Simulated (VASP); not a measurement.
# Sn (P6_3/mmc) in VASP: further runs

Sn is run at these levels: PBE; tasks: single point, relaxation of cell and atoms.

Program: VASP 6.6.1. These are calculated values, not measurements. Logs are shortened: lines on timing, memory, paths and dates and some standing lists are left out, and cuts for length are marked.

### 1 The cell of the first run

The structure is hexagonal, space group P6_3/mmc (No. 194). Conventional cell: a = 3.480 Å, b = 3.480 Å, c = 10.708 Å, α = 90.00°, β = 90.00°, γ = 120.00°. Sn (site symmetry -3m) has 12 Sn at 3.35 to 3.48 Å within 4.4 Å. Within 4.4 Å of Sn (site symmetry -6m2) lie 12 Sn at 3.35 to 3.48 Å.

This isn't the form of Sn at room conditions, which is tetragonal (white tin).

### 2 Single point, PBE

Input file INCAR:

```
PREC     = Accurate       # precision mode
ENCUT    = 520            # plane-wave cutoff, eV
EDIFF    = 1E-6           # SCF threshold, eV
ISMEAR   = 0              # smearing method
SIGMA    = 0.1            # smearing width, eV
LREAL    = False          # projectors in reciprocal space
LASPH    = True           # aspherical terms in the spheres
NELM     = 60             # most SCF steps
ALGO     = Fast           # electronic algorithm
ISIF     = 2              # what is computed and relaxed
LWAVE    = False          # write WAVECAR
LCHARG   = False          # write CHGCAR
GGA      = PE             # functional
NBANDS   = 36             # bands
```

Input file KPOINTS:

```
regular mesh
0
Gamma
  6 6 2
```

Input file POSCAR:

```
Sn
1.0
    3.4795781058      0.0000000000      0.0000000000
   -1.7397890529      3.0134030341      0.0000000000
    0.0000000000      0.0000000000     10.7079014783
Sn
4
Direct
    0.0000000000      0.0000000000      0.0000000000
    0.0000000000      0.0000000000      0.5000000000
    0.3333333333      0.6666666667      0.7500000000
    0.6666666667      0.3333333333      0.2500000000
```

Potentials or basis: VASP PAW PBE potentials, release 64 (Sn_d).

Started as:

```console
> cat potpaw_PBE.64/Sn_d/POTCAR > POTCAR
> mpirun -np 1 vasp_std > vasp.out
```

OUTCAR:

```text
PREC = Accurate
   ENCUT = 520
   EDIFF = 1E-6
   ISMEAR = 0
   LREAL = False
   LASPH = True
   NELM = 60
   ISIF = 2
   GGA = PE

 ion  position               nearest neighbor table
   1  0.000  0.000  0.000-   3 3.35   4 3.35   4 3.35   3 3.35   4 3.35   3 3.35
   2  0.000  0.000  0.500-   3 3.35   4 3.35   4 3.35   3 3.35   4 3.35   3 3.35
   3  0.333  0.667  0.750-   1 3.35   2 3.35   1 3.35   2 3.35   1 3.35   2 3.35
   4  0.667  0.333  0.250-   1 3.35   2 3.35   1 3.35   2 3.35   1 3.35   2 3.35

  LATTYP: Found a hexagonal cell.
 ALAT       =     3.4795781058
 C/A-ratio  =     3.0773562635

  Lattice vectors:

 A1 = (   3.4795781058,   0.0000000000,   0.0000000000)
 A2 = (  -1.7397890529,   3.0134030341,   0.0000000000)
 A3 = (   0.0000000000,   0.0000000000,  10.7079014783)

Analysis of symmetry for initial positions (statically):
=====================================================================
 Subroutine PRICEL returns:
 Original cell was already a primitive cell.

 Routine SETGRP: Setting up the symmetry group for a
 hexagonal supercell.

 Subroutine GETGRP returns: Found 24 space group operations
 (whereof 12 operations were pure point group operations)
 out of a pool of 24 trial point group operations.

The static configuration has the point symmetry D_3d.
 The point group associated with its full space group is D_6h.

Analysis of symmetry for dynamics (positions and initial velocities):
=====================================================================
 Subroutine PRICEL returns:
 Original cell was already a primitive cell.

 Routine SETGRP: Setting up the symmetry group for a
 hexagonal supercell.

 Subroutine GETGRP returns: Found 24 space group operations
 (whereof 12 operations were pure point group operations)
 out of a pool of 24 trial point group operations.

The dynamic configuration has the point symmetry D_3d.
 The point group associated with its full space group is D_6h.

 Subroutine INISYM returns: Found 24 space group operations
 (whereof 12 operations are pure point group operations),
 and found     1 'primitive' translations

----------------------------------------------------------------------------------------

                                     Primitive cell

  volume of cell :     112.2763

  direct lattice vectors                    reciprocal lattice vectors
     3.479578106  0.000000000  0.000000000     0.287391163  0.165925366  0.000000000
    -1.739789053  3.013403034  0.000000000     0.000000000  0.331850731  0.000000000
     0.000000000  0.000000000 10.707901478     0.000000000  0.000000000  0.093388980

  length of vectors
     3.479578106  3.479578106 10.707901478     0.331850731  0.331850731  0.093388980

  position of ions in fractional coordinates (direct lattice)
     0.000000000  0.000000000  0.000000000
     0.000000000  0.000000000  0.500000000
     0.333333333  0.666666667  0.750000000
     0.666666667  0.333333333  0.250000000

  ion indices of the primitive-cell ions
   primitive index   ion index
                 1           1
                 2           2
                 3           3
                 4           4

----------------------------------------------------------------------------------------

 KPOINTS: regular mesh

Automatic generation of k-mesh.
 Grid dimensions read from file:
 generate k-points for:    6    6    2

 Generating k-lattice:

  Cartesian coordinates                     Fractional coordinates (reciprocal lattice)
     0.047898527  0.027654228  0.000000000     0.166666667  0.000000000  0.000000000
     0.000000000  0.055308455  0.000000000     0.000000000  0.166666667  0.000000000
     0.000000000  0.000000000  0.046694490     0.000000000  0.000000000  0.500000000

  Length of vectors
     0.055308455  0.055308455  0.046694490

  Shift w.r.t. Gamma in fractional coordinates (k-lattice)
     0.000000000  0.000000000  0.000000000

 Subroutine IBZKPT returns following result:
 ===========================================

 Found     14 irreducible k-points:

 Following reciprocal coordinates:
            Coordinates               Weight
  0.000000  0.000000  0.000000      1.000000
  0.166667 -0.000000  0.000000      6.000000
  0.333333  0.000000  0.000000      6.000000
  0.500000 -0.000000  0.000000      3.000000
  0.166667  0.166667  0.000000      6.000000
  0.333333  0.166667  0.000000     12.000000
  0.333333  0.333333  0.000000      2.000000
  0.000000  0.000000  0.500000      1.000000
  0.166667 -0.000000  0.500000      6.000000
  0.333333  0.000000  0.500000      6.000000
  0.500000 -0.000000  0.500000      3.000000
  0.166667  0.166667  0.500000      6.000000
  0.333333  0.166667  0.500000     12.000000
  0.333333  0.333333  0.500000      2.000000
   k-points           NKPTS =     14   k-points in BZ     NKDIM =     14   number of bands    NBANDS=     36
   number of dos      NEDOS =    301   number of ions     NIONS =      4
   total plane-waves  NPLWV =  62720
   dimension x,y,z NGX =    28 NGY =   28 NGZ =   80
   dimension x,y,z NGXF=    56 NGYF=   56 NGZF=  160
   ions per type =               4
   NGX,Y,Z   is equivalent  to a cutoff of  13.38, 13.38, 12.42 a.u.
   NGXF,Y,Z  is equivalent  to a cutoff of  26.76, 26.76, 24.84 a.u.
 SYSTEM =  unknown system
   PREC   = accura    normal or accurate (medium, high low for compatibility)
   ISTART =      0    job   : 0-new  1-cont  2-samecut
   ICHARG =      2    charge: 1-file 2-atom 10-const
   ISPIN  =      1    spin polarized calculation?
   LNONCOLLINEAR =      F non collinear calculations
   LSORBIT =      F    spin-orbit coupling
   LASPH  =      T    aspherical Exc in radial PAW
   ENCUT  =  520.0 eV  38.22 Ry    6.18 a.u.   6.47  6.47 19.91*2*pi/ulx,y,z
   NELM   =     60;   NELMIN=  2; NELMDL= -5     # of ELM steps
   EDIFF  = 0.1E-05   stopping-criterion for ELM
   LREAL  =      F    real-space projection
   EDIFFG = 0.1E-04   stopping-criterion for IOM
   NSW    =      0    number of steps for IOM
   IBRION =     -1    ionic relax: 0-MD 1-quasi-New 2-CG
   NFREE  =      0    steps in history (QN), initial steepest desc. (CG)
   ISIF   =      2    stress and relaxation
   ISYM   =      2    0-nonsym 1-usesym 2-fastsym
   POTIM  = 0.5000    time-step for ionic-motion
   TEBEG  =    0.0;   TEEND  =   0.0 temperature during run
   PSTRESS=    0.0 pullay stress
   NELECT =      56.0000    total number of electrons
   NUPDOWN=      -1.0000    fix difference up-down
   EMIN   =  10.00;   EMAX   =-10.00  energy-range for DOS
   EFERMI =   0.00;   METHOD = LEGACY
   ISMEAR =     0;   SIGMA  =   0.10  broadening in eV -4-tet -1-fermi 0-gaus
   EFERMI_NEDOS =   21; number of points for ismear=-14 and -15
   IALGO  =     68    algorithm
   IMIX   =      4    mixing-type and parameters
     AMIX     =   0.40;   BMIX     =  1.00
     AMIX_MAG =   1.60;   BMIX_MAG =  1.00
  volume/ion in A,a.u.               =      28.07       189.42
  Fermi-wavevector in a.u.,A,eV,Ry     =   1.298299  2.453430 22.933718  1.685581
  Thomas-Fermi vector in A             =   2.429636
   LORBIT       =      0    0 simple, 1 ext, 2 COOP (PROOUT), +10 PAW based schemes
   GGA     = PE    functional components
   LHFCALC =     F    Hartree Fock is set to
   AEXX    =    0.0000 exact exchange contribution
   IVDW    =     0    specifies the selected vdW correction
   LEPSILON=     F    determine dielectric tensor
   LRPA    =     F    only Hartree local field effects (RPA)
 non-spin polarized calculation
 RMM-DIIS sequential band-by-band and
 Gauss-broadening in eV      SIGMA  =   0.10
  energy-cutoff  :      520.00
  volume of cell :      112.28
 maximum number of plane-waves:      3076
 NGX is ok and might be reduce to    28

 number of electron      56.0000025 magnetization

 Free energy of the ion-electron system (eV)
  ---------------------------------------------------
  ext. energy  EPLUGINS =         0.00000000
  ---------------------------------------------------
  free energy    TOTEN  =       -15.05465000 eV

  energy without entropy =      -15.04490442  energy(sigma->0) =      -15.04977721

 E-fermi :   7.7390     XC(G=0): -10.2142

 val. band max:        7.6850138036   @ k =   0.3333   0.3333   0.0000
 cond. band min:       7.8078412291   @ k =   0.3333   0.1667   0.0000
 fundamental gap:      0.1228274255
 Fermi energy:         7.7390203268

 k-point     1 :       0.0000    0.0000    0.0000
  band No.  band energies     occupation
      1     -13.8270      2.00000
      2     -13.8270      2.00000
      3     -13.8061      2.00000
      4     -13.8061      2.00000
      5     -13.8035      2.00000
      6     -13.7981      2.00000
[... 28 lines left out ...]
     35      14.6372      0.00000
     36      16.1818      0.00000

 k-point     2 :       0.1667   -0.0000    0.0000
  band No.  band energies     occupation
      1     -13.8301      2.00000
      2     -13.8287      2.00000
      3     -13.8118      2.00000
      4     -13.8114      2.00000
      5     -13.7977      2.00000
      6     -13.7945      2.00000
[... 28 lines left out ...]
     35      14.3838      0.00000
     36      14.9385      0.00000

 k-point     3 :       0.3333    0.0000    0.0000
  band No.  band energies     occupation
      1     -13.8639      2.00000
      2     -13.8439      2.00000
      3     -13.8232      2.00000
      4     -13.8184      2.00000
      5     -13.8135      2.00000
      6     -13.7948      2.00000
[... 28 lines left out ...]
     35      12.2621      0.00000
     36      13.3727      0.00000

 k-point     4 :       0.5000   -0.0000    0.0000
  band No.  band energies     occupation
      1     -13.8793      2.00000
      2     -13.8547      2.00000
      3     -13.8296      2.00000
      4     -13.8229      2.00000
      5     -13.8210      2.00000
      6     -13.8101      2.00000
[... 28 lines left out ...]
     35      12.7243      0.00000
     36      12.8765      0.00000

 k-point     5 :       0.1667    0.1667    0.0000
  band No.  band energies     occupation
      1     -13.8365      2.00000
      2     -13.8279      2.00000
      3     -13.8205      2.00000
      4     -13.8108      2.00000
      5     -13.8054      2.00000
      6     -13.7956      2.00000
[... 265 lines left out ...]
 k-point    12 :       0.1667    0.1667    0.5000
  band No.  band energies     occupation
      1     -13.8302      2.00000
      2     -13.8302      2.00000
      3     -13.8214      2.00000
      4     -13.8214      2.00000
      5     -13.7934      2.00000
      6     -13.7934      2.00000
[... 28 lines left out ...]
     35      13.9364      0.00000
     36      13.9364      0.00000

 k-point    13 :       0.3333    0.1667    0.5000
  band No.  band energies     occupation
      1     -13.8463      2.00000
      2     -13.8463      2.00000
      3     -13.8190      2.00000
      4     -13.8190      2.00000
      5     -13.7984      2.00000
      6     -13.7984      2.00000
[... 28 lines left out ...]
     35      12.2104      0.00000
     36      12.2104      0.00000

 k-point    14 :       0.3333    0.3333    0.5000
  band No.  band energies     occupation
      1     -13.8476      2.00000
      2     -13.8476      2.00000
      3     -13.8027      2.00000
      4     -13.8027      2.00000
      5     -13.7713      2.00000
      6     -13.7713      2.00000
[... 28 lines left out ...]
     35      11.1789      0.00000
     36      11.1789      0.00000

------------------------ aborting loop because EDIFF is reached ----------------------------------------

  FORCE on cell =-STRESS in cart. coord.  units (eV):
  Direction    XX          YY          ZZ          XY          YZ          ZX
  --------------------------------------------------------------------------------------
  -------------------------------------------------------------------------------------
  Total       -0.2588017     -0.2588017     -0.2277001      0.0000000      0.0000000      0.0000000
  in kB       -3.6930865     -3.6930865     -3.2492692      0.0000000      0.0000000      0.0000000
  external PRESSURE =      -3.5451474 kB  Pullay stress =       0.0000000 kB

 VOLUME and BASIS-vectors are now :
 -----------------------------------------------------------------------------
  energy-cutoff  :      520.00
  volume of cell :      112.28
      direct lattice vectors                 reciprocal lattice vectors
     3.479578106  0.000000000  0.000000000     0.287391163  0.165925366  0.000000000
    -1.739789053  3.013403034  0.000000000     0.000000000  0.331850731  0.000000000
     0.000000000  0.000000000 10.707901478     0.000000000  0.000000000  0.093388980

 POSITION                                       TOTAL-FORCE (eV/Angst)
 -----------------------------------------------------------------------------------
      0.00000      0.00000      0.00000         0.000000      0.000000     -0.000000
      0.00000      0.00000      5.35395         0.000000      0.000000     -0.000000
     -0.00000      2.00894      8.03093         0.000000      0.000000      0.000000
      1.73979      1.00447      2.67698        -0.000000      0.000000      0.000000
 -----------------------------------------------------------------------------------
    total drift:                                0.000000      0.000000      0.000000

  FREE ENERGIE OF THE ION-ELECTRON SYSTEM (eV)
  ---------------------------------------------------
  free  energy   TOTEN  =       -15.0546500010 eV

  energy  without entropy=      -15.0449044158  energy(sigma->0) =      -15.04977721
```

Wall time 26 s (1 thread of Intel Xeon 6975P-C (Granite Rapids), shared host); peak memory 0.24 GiB.

What came out:

```
Free energy            : -15.0547 eV
Pressure               : -0.4 GPa
Band gap on the k mesh : zero (bands 28 and 29 overlap by 7.66 eV)
```

Caveat: spin-orbit coupling is left out, which moves the levels of the heavy elements.

### 3 Relaxation of cell and atoms, PBE

This run uses another cell than the first one, of 37.93 Å³/atom.

Input file INCAR:

```
SYSTEM = Sn
ALGO = Normal
EDIFF = 1E-6
EDIFFG = -0.04
ENCUT = 600
GGA = PE
IBRION = 2
ISIF = 3
ISMEAR = 0
LASPH = .True.
LCHARG = .False.
LREAL = .False.
LWAVE = .False.
NELM = 60
NSW = 90
PREC = Accurate
SIGMA = 0.1
```

Input file KPOINTS:

```
k-points
0
Gamma
  6 6 2
  0 0 0
```

Input file POSCAR:

```
Sn
1.0
    3.7871474704      0.0000000000      0.0000000000
   -1.8935737352      3.2797659173      0.0000000000
    0.0000000000      0.0000000000     12.2142980722
Sn
4
Direct
    0.0000000000      0.0000000000      0.0000000000
    0.0000000000      0.0000000000      0.5000000000
    0.3333333333      0.6666666667      0.7500000000
    0.6666666667      0.3333333333      0.2500000000
```

Potentials or basis: VASP PAW PBE potentials, release 64 (Sn_d).

Started as:

```console
> cat potpaw_PBE.64/Sn_d/POTCAR > POTCAR
> mpirun -np 1 vasp_std > vasp.out
```

Run time: 2.5 min. Hardware: 1 thread of Intel Xeon 6975P-C (Granite Rapids), shared host; peak memory 0.32 GiB.

It converged, with:

| Item | Value |
| --- | --- |
| Free energy | -15.0566 eV |
| Relaxed volume | 27.97 Å³/atom |
| Relaxed cell | a = 3.471 Å, b = 3.471 Å, c = 10.723 Å, α = 90.00°, β = 90.00°, γ = 120.00° |
| Space group after relaxing (to 0.1 Å) | P6_3/mmc (No. 194) |
| Energy gained by relaxing | 300.1 meV/atom |
| Ionic steps | 6 |
| Pressure after relaxing | -0.1 GPa |
| Band gap on the k mesh | zero (bands 28 and 29 overlap by 7.72 eV) |

Step by step:
```csv
step,energy change (eV),largest force (eV/Å),pressure (GPa),volume (Å³)
1,0.0000,0.0000,-7.10,151.71
2,-1.1462,0.0000,-2.34,117.70
3,-1.1980,0.0000,0.13,110.99
4,-1.1977,0.0000,-0.20,111.72
5,-1.1993,0.0000,-0.15,111.79
6,-1.2002,0.0000,-0.13,111.88
```

Final structure:
```
CELL_PARAMETERS angstrom
3.47102 0.00000 0.00000
-1.73551 3.00599 0.00000
0.00000 0.00000 10.72263
ATOMIC_POSITIONS crystal
Sn 0.00000 0.00000 0.00000
Sn 0.00000 0.00000 0.50000
Sn 0.33333 0.66667 0.75000
Sn 0.66667 0.33333 0.25000
```

Levels at points of the mesh, in eV from the Fermi level:
| k point | band 24 | band 25 | band 26 | band 27 | band 28 | band 29 | band 30 | band 31 | band 32 | band 33 |
| --- | --- | --- | --- | --- | --- | --- | --- | --- | --- | --- |
| (0.00, 0.00, 0.00) | -6.19 | -4.33 | 1.69 | 1.71 | 4.96 | 4.96 | 5.77 | 5.77 | 5.89 | 5.89 |
| (0.50, 0.00, 0.00) | -5.39 | -4.30 | -4.02 | -1.68 | -1.26 | -0.28 | 0.54 | 1.59 | 3.03 | 3.05 |
| (0.00, 0.00, 0.50) | -7.88 | -1.97 | -1.97 | 5.20 | 5.20 | 5.20 | 5.20 | 5.76 | 5.76 | 6.57 |
| (0.50, 0.00, 0.50) | -5.92 | -3.34 | -3.34 | -2.79 | -2.79 | 1.68 | 1.68 | 1.96 | 1.96 | 3.02 |

Caveat: the volume moved by over 15 % at a fixed basis, so the end points are rough; spin-orbit coupling is left out, which moves the levels of the heavy elements.

### 4 Single point, PBE

This run uses another cell than the first one, of 27.87 Å³/atom.

Input file INCAR:

```
  PREC = Accurate
  ENCUT = 520
  EDIFF = 1E-6
  ISMEAR = 0
  SIGMA = 0.1
  LREAL = False
  LASPH = True
  NELM = 100
  ALGO = Fast
  ISIF = 2
  LWAVE = False
  LCHARG = False
  GGA = PE
  NBANDS = 36
```

Input file KPOINTS:

```
Automatic mesh
0
Gamma
  15 15 6
```

Input file POSCAR:

```
Sn
1.0
    3.3895291203      0.0000000000      0.0000000000
   -1.6947645601      2.9354183250      0.0000000000
    0.0000000000      0.0000000000     11.2034858106
Sn
4
Direct
    0.0000000000      0.0000000000      0.0000000000
    0.0000000000      0.0000000000      0.5000000000
    0.3333333333      0.6666666667      0.7500000000
    0.6666666667      0.3333333333      0.2500000000
```

Started as:

```console
> cat potpaw_PBE.64/Sn_d/POTCAR > POTCAR
> mpirun -np 1 vasp_std > vasp.out
```

Wall time 3 min (1 thread of Intel Xeon 6975P-C (Granite Rapids), shared host); peak memory 0.45 GiB.

The run converged. Its results:

- Free energy: -15.1405 eV
- Pressure: 0.0 GPa
- Band gap on the k mesh: zero (bands 28 and 29 overlap by 8.26 eV)

Levels at points of the mesh, in eV from the Fermi level:
```csv
k point,band 24,band 25,band 26,band 27,band 28,band 29,band 30,band 31,band 32,band 33
"(0.00, 0.00, 0.00)",-6.90,-4.56,0.76,0.77,5.72,5.72,6.44,6.44,6.56,6.56
"(0.00, 0.00, 0.50)",-8.25,-2.58,-2.58,4.58,4.58,5.94,5.94,5.94,5.94,7.15
```

Caveat: spin-orbit coupling is left out, which moves the levels of the heavy elements.

### 5 Summary

| task | cell | k mesh | cutoff (eV) | gap on the mesh (eV) | pressure (GPa) |
| --- | --- | --- | --- | --- | --- |
| single point | a = 3.480, b = 3.480, c = 10.708 Å, angles 90.0, 90.0, 120.0°, 4 atoms | 6 × 6 × 2 | 520 | none | -0.4 |
| relaxation of cell and atoms | relaxed from a = 3.787, b = 3.787, c = 12.214 Å, angles 90.0, 90.0, 120.0°, 4 atoms | 6 × 6 × 2 | 600 | none | -0.1 |
| single point | a = 3.390, b = 3.390, c = 11.203 Å, angles 90.0, 90.0, 120.0°, 4 atoms | 15 × 15 × 6 | 520 | none | 0.0 |

Alike in all rows: level PBE; potentials or basis VASP PAW PBE potentials, release 64 (Sn_d); no spin polarisation; smearing gaussian 0.1 eV.

Caveats: spin-orbit coupling is left out, which moves the levels of the heavy elements; the volume moved by over 15 % at a fixed basis, so the end points are rough (at least some runs).

Total energies depend on the potentials used, so only differences within one code and one set of settings carry meaning.

The gap in the log of VASP goes by the Fermi energy; the results here count the filled bands.